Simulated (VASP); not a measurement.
**P: relaxation of cell and atoms with PBEsol**

The system is P.

```xyz
1
Lattice="-1.1998 1.1998 1.1998 1.1998 -1.1998 1.1998 1.1998 1.1998 -1.1998" Properties=species:S:1:pos:R:3 pbc="T T T"
P     0.0000    0.0000    0.0000
```

This isn't the form of P at room conditions, which is orthorhombic.

```json
{
 "Program": "VASP 6.6.1",
 "Task": "relaxation of cell and atoms",
 "Functional": "PBEsol",
 "Potentials or basis": "VASP PAW PBE potentials, release 64 (P)",
 "Cutoff": "500 eV",
 "k mesh": "24 × 24 × 24",
 "Occupations": "gaussian, width 0.1 eV",
 "Spin": "no spin polarisation",
 "Target pressure": "400 GPa",
 "Dipole correction": "no",
 "Further INCAR settings": "ALGO = Normal; EDIFF = 1e-07; IBRION = 2; EDIFFG = -0.004; NSW = 70; ISIF = 3"
}
```

* Relaxed volume: 6.34 Å³/atom
* Relaxed cell: a = 2.020 Å, b = 2.020 Å, c = 2.020 Å, α = 109.47°, β = 109.47°, γ = 109.47°
* Space group after relaxing (to 0.1 Å): Im-3m (No. 229)
* Energy change on relaxing (the run minimises the enthalpy): +1221.3 meV/atom
* Ionic steps: 15
* Pressure after relaxing: 400.0 GPa
* Band gap on the k mesh: zero (an odd number of electrons rules out a gap without spin polarisation)

Step by step:
```tsv
step	energy change (eV)	largest force (eV/Å)	pressure (GPa)	volume (Å³)
1	0.0000	0.0000	299.05	6.91
2	20.8191	0.0000	2487.65	3.41
3	0.8756	0.0000	371.12	6.49
4	1.1038	0.0000	390.07	6.39
5	1.2232	0.0000	400.17	6.34
6	1.1959	0.0000	397.85	6.35
7	1.1990	0.0000	398.11	6.35
8	1.2085	0.0000	398.91	6.35
9	1.2087	0.0000	398.93	6.35
10	1.2092	0.0000	398.98	6.35
11	1.2104	0.0000	399.08	6.35
12	1.2128	0.0000	399.28	6.35
13	1.2175	0.0000	399.68	6.35
14	1.2270	0.0000	400.48	6.34
15	1.2213	0.0000	400.00	6.34
```

Final structure:
```
P
1.0
    -1.16622    1.16622    1.16622
     1.16622   -1.16622    1.16622
     1.16622    1.16622   -1.16622
P
1
Direct
  0.00000 0.00000 0.00000
```

Levels at points of the mesh, in eV from the Fermi level:
| k point | band 1 | band 2 | band 3 | band 4 | band 5 | band 6 |
| --- | --- | --- | --- | --- | --- | --- |
| (0.00, 0.00, 0.00) | -27.81 | 14.90 | 14.90 | 14.90 | 20.04 | 20.04 |
| (0.50, 0.00, 0.00) | -16.13 | -14.12 | 5.95 | 7.38 | 10.81 | 14.01 |
| (0.50, 0.50, 0.50) | -4.53 | -4.53 | -4.53 | -3.39 | -3.39 | 6.59 |

Wall time 43 s on 1 thread of Intel Xeon 8481C, with other jobs on the host, peak memory 0.12 GiB.

Caveat: the cell is relaxed towards a set pressure, so the run minimises the enthalpy, not the energy; the PAW data sets were made with another functional, which shifts forces and pressure a little; an odd number of electrons without spin polarisation forces a metal; a magnetic or distorted state may lie lower.
